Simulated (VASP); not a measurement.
The system is BaTlN.

```
Ba Tl N
1.0
    -2.40713    2.40713    3.83599
     2.40713   -2.40713    3.83599
     2.40713    2.40713   -3.83599
Ba Tl N
1 1 1
Direct
  0.26134 0.26134 0.00000
  0.69651 0.69651 0.00000
  0.97519 0.97519 0.00000
```

The cell was generated, and may not be a known phase.

```yaml
Program: VASP 6.6.1
Task: relaxation of cell and atoms
Functional: PBE
Potentials_or_basis: VASP PAW PBE potentials, release 64 (Ba_sv, Tl_d, N)
Cutoff: 600 eV
k_mesh: 4 × 4 × 4
Occupations: gaussian, width 0.15 eV
Spin: no spin polarisation
```

At the start: pressure 7.0 GPa; volume 29.64 Å³/atom.

Problem. How do energy, volume and symmetry change on relaxing?

Solution. Over 13 steps the energy falls by 185.6 meV/atom and the volume is 34.80 Å³/atom (+17.4 %); space group I4mm (No. 107, to 0.1 Å) before and after.

The path:
```
step  energy change (eV)  largest force (eV/Å)  pressure (GPa)  volume (Å³)
   1              0.0000                2.8525            7.04        88.91
   2             -0.2826                0.9055           -3.36       106.44
   3             -0.4744                0.9132           -0.45        98.44
   4             -0.4755                0.9482           -0.22        98.00
   5             -0.5417                0.2891            1.08        99.04
   6             -0.5426                0.1734            0.92        98.94
   7             -0.5522                0.0806            0.17       101.55
   8             -0.5527                0.1131           -0.05       102.40
   9             -0.5549                0.1170            0.12       103.10
  10             -0.5550                0.1232            0.15       103.21
  11             -0.5561                0.0966           -0.04       104.05
  12             -0.5561                0.1104           -0.06       104.17
  13             -0.5568                0.0496            0.03       104.39
```

Final structure:
```
Ba Tl N
1.0
    -2.54361    2.54361    4.03350
     2.54361   -2.54361    4.03350
     2.54361    2.54361   -4.03350
Ba Tl N
1 1 1
Direct
  0.27428 0.27428 0.00000
  0.69927 0.69927 0.00000
  0.95948 0.95948 0.00000
```

Caveat: the volume moved by over 15 % at a fixed basis, so the end points are rough; the relaxation stopped at a loose force limit of 0.08 eV/Å, so its end isn't a converged minimum.

Timing: the PBE cell relaxation behind this (3 atoms in its input) took 5.7 min of wall time on one MPI rank of Intel Xeon 8481C. The command was `mpirun -np 1 vasp_std > vasp.out`. The host was shared with other jobs.
